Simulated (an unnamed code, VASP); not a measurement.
**One calculation of ZnS, two programs**

Contents of INCAR:

```
SYSTEM = ZnS
ALGO = Normal
EDIFF = 1E-7
EDIFFG = -0.04
ENCUT = 600
GGA = PE
IBRION = 2
ISIF = 3
ISMEAR = 0
LASPH = .True.
LCHARG = .False.
LREAL = .False.
LWAVE = .False.
NELM = 80
NSW = 90
PREC = Accurate
SIGMA = 0.1
```

The input KPOINTS:

```
k-points
0
Gamma
  6 6 6
  0 0 0
```

Contents of POSCAR:

```
ZnS
1.0
    5.7010613900      0.0000000000      0.0000000000
   -2.8505307000      4.9372640000      0.0000000000
    0.0000000000      0.0000000000      3.3621591600
Zn S
3 3
Direct
    0.6226507000      0.0000000000      0.6666666700
    0.0000000000      0.6226507000      0.3333333300
    0.3773493000      0.3773493000      0.0000000000
    0.3773493000      0.0000000000      0.1666666700
    0.0000000000      0.3773493000      0.8333333300
    0.6226507000      0.6226507000      0.5000000000
```

Input for the unnamed code:

```yaml
crystal:
  lattice:
    - [5.70106139, 0.0, 0.0]
    - [-2.8505307, 4.937264, 0.0]
    - [0.0, 0.0, 3.36215916]
  atoms:
    - { symbol: Zn, position: [0.6226507, 0.0, 0.66666667] }
    - { symbol: Zn, position: [0.0, 0.6226507, 0.33333333] }
    - { symbol: Zn, position: [0.3773493, 0.3773493, 0.0] }
    - { symbol: S, position: [0.3773493, 0.0, 0.16666667] }
    - { symbol: S, position: [0.0, 0.3773493, 0.83333333] }
    - { symbol: S, position: [0.6226507, 0.6226507, 0.5] }
basis:
  ecutwfc: 420
kpoints:
  mp_grid: { grid: [6, 6, 6] }
hamiltonian:
  xc: pbe
scf:
  occupations: { method: gaussian, width: 0.1 }
  lower_state_search: "off"
output:
  forces: true
  stress: true
  eigenvalues: true
relax:
  adjacent_minimum: "off"
  f_tol: 0.04
  max_steps: 70
  cell: { stress_tol: 0.4 }
```

Alike in both runs: task relaxation of cell and atoms; functional PBE; k mesh 6 × 6 × 6; occupations gaussian, width 0.1 eV; no spin polarisation.

```csv
,VASP,unnamed code
version,VASP 6.6.1,unnamed code
potentials or method,"VASP PAW PBE potentials, release 64 (Zn, S), cutoff 600 eV","scalar-relativistic, plane waves, PAW"
valence electrons in the cell,54,54
```

The unnamed code gave:

- gap on the k mesh at the Fermi level, each at its own relaxed structure (eV): 1.91
- relaxed volume (Å³/atom): 19.68
- relaxed length of the cell vector where the two differ most in proportion (Å): 3.692

Problem. Estimate VASP's values.

Solution. gap on the k mesh at the Fermi level, each at its own relaxed structure (eV): 1.88; relaxed volume (Å³/atom): 19.77; relaxed length of the cell vector where the two differ most in proportion (Å): 3.709.

Noted on VASP's run: the volume moved by over 15 %.

How long it took:

|  | unnamed code | VASP |
| --- | --- | --- |
| wall time | 85 s | not given |
| run on | 1 thread | 1 core |
| processor | Arm Neoverse V1 | virtual AMD Turin |
| launch command | `dft run input.yaml --threads 1 --pin off --max-ram 2560MiB --backend cpu --events-out ev --progress --plain --runs-dir out` | `mpirun -np 1 vasp_std > vasp.out` |

Each run was timed once on a host shared with other jobs, which can slow it. The unnamed code's time covers its whole relaxation, of 6 steps. The unnamed code was a development build.
